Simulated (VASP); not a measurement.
Wanted: the native input for a VASP 6.6.1 run.

```yaml
Task: single point
Functional: PBEsol
Potentials_or_basis: VASP PAW PBE potentials, release 64 (V_sv, N)
Cutoff: 520 eV
k_mesh: 12 × 12 × 12
Occupations: fermi-dirac, width 0.5 eV
Spin: no spin polarisation
Dipole_correction: no
Further_INCAR_settings: ALGO = Normal; EDIFF = 1e-06; NBANDS = 32
```

The structure of VN2 lies in POSCAR:

```
VN2
1.0
   -2.1507500000      2.1507500000      2.4913500000
    2.1507500000     -2.1507500000      2.4913500000
    2.1507500000      2.1507500000     -2.4913500000
V N
2 4
Direct
    0.2500000000      0.2500000000      0.0000000000
    0.7500000000      0.7500000000      0.0000000000
    0.1151000000      0.6151000000      0.7302000000
    0.6151000000      0.8849000000      0.5000000000
    0.8849000000      0.3849000000      0.2698000000
    0.3849000000      0.1151000000      0.5000000000
```

These files were run (other wordings do the same):

INCAR

```
SYSTEM = VN2
PREC     = Accurate       ! precision mode
ENCUT    = 520            ! plane-wave cutoff, eV
EDIFF    = 1E-6           ! SCF threshold, eV
ISMEAR   = -1             ! smearing method
SIGMA    = 0.5            ! smearing width, eV
LREAL    = .FALSE.        ! projectors in reciprocal space
LASPH    = .TRUE.         ! aspherical terms in the spheres
NELM     = 60             ! most SCF steps
ALGO     = Normal         ! electronic algorithm
ISIF     = 2              ! what is computed and relaxed
LWAVE    = .FALSE.        ! write WAVECAR
LCHARG   = .FALSE.        ! write CHGCAR
GGA      = PS             ! functional
NBANDS   = 32             ! bands
```

KPOINTS

```
Automatic mesh
0
G
  12 12 12
  0 0 0
```

Potentials or basis: VASP PAW PBE potentials, release 64 (V_sv, N).

The run is started by

```sh
$ cat potpaw_PBE.64/V_sv/POTCAR potpaw_PBE.64/N/POTCAR > POTCAR
$ mpirun -np 1 vasp_std > vasp.out
```

It gave:

* Pressure: -5.6 GPa
* Largest force: 0.574 eV/Å
* Band gap on the k mesh: zero (band 23 reaches 11.61 eV, above the bottom of band 24 at 11.22 eV)

Caveat: the PAW data sets were made with another functional, which shifts forces and pressure a little; the run has no spin polarisation.

Wall time 110 s on 1 thread of Intel(R) Xeon(R) 6975P-C (Granite Rapids), with other jobs on the host, peak memory 0.31 GiB.
